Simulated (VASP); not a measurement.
Here is a VASP 6.6.1 calculation.

The input INCAR:

```
PREC = Accurate
ENCUT = 450
EDIFF = 1E-7
ISMEAR = 0
SIGMA = 0.02
LREAL = F
LASPH = T
NELM = 120
ALGO = Normal
ISIF = 2
LWAVE = F
LCHARG = F
GGA = PE
IBRION = 2
NSW = 60
EDIFFG = -0.002
GGA_COMPAT = F
NELMIN = 4
```

KPOINTS

```
Automatic mesh
0
Gamma
  9 9 9
```

Contents of POSCAR:

```
AlAs
1.0
   -0.0228210478      2.8469765911      2.8469765911
    2.8469765911     -0.0228210478      2.8469765911
    2.8469765911      2.8469765911     -0.0228210478
Al As
1 1
Direct
   -0.0006115861     -0.0006115861     -0.0006115861
    0.2506115861      0.2506115861      0.2506115861
```

Potentials or basis: VASP PAW PBE potentials, release 64 (Al, As).

Launch:

```sh
$ cat potpaw_PBE.64/Al/POTCAR potpaw_PBE.64/As/POTCAR > POTCAR
$ mpirun -np 1 vasp_std > vasp.out
```

Task: Estimate the energy gained by relaxing.

Result: 0.0 meV/atom.

Task: Predict the band gap on the k mesh.

Result: 1.48 eV (least direct gap 1.76 eV).

Final structure:
```
CELL_PARAMETERS angstrom
-0.02282 2.84698 2.84698
2.84698 -0.02282 2.84698
2.84698 2.84698 -0.02282
ATOMIC_POSITIONS crystal
Al 0.99941 0.99941 0.99941
As 0.25059 0.25059 0.25059
```

Caveat: the cell differs from its parent crystal (strained cell). A k mesh can miss the band edges.

Run time: the PBE relaxation behind this (2 atoms in its input) took 14 s on one MPI rank of Intel Xeon 6975P-C (Granite Rapids). The host was shared with other jobs.
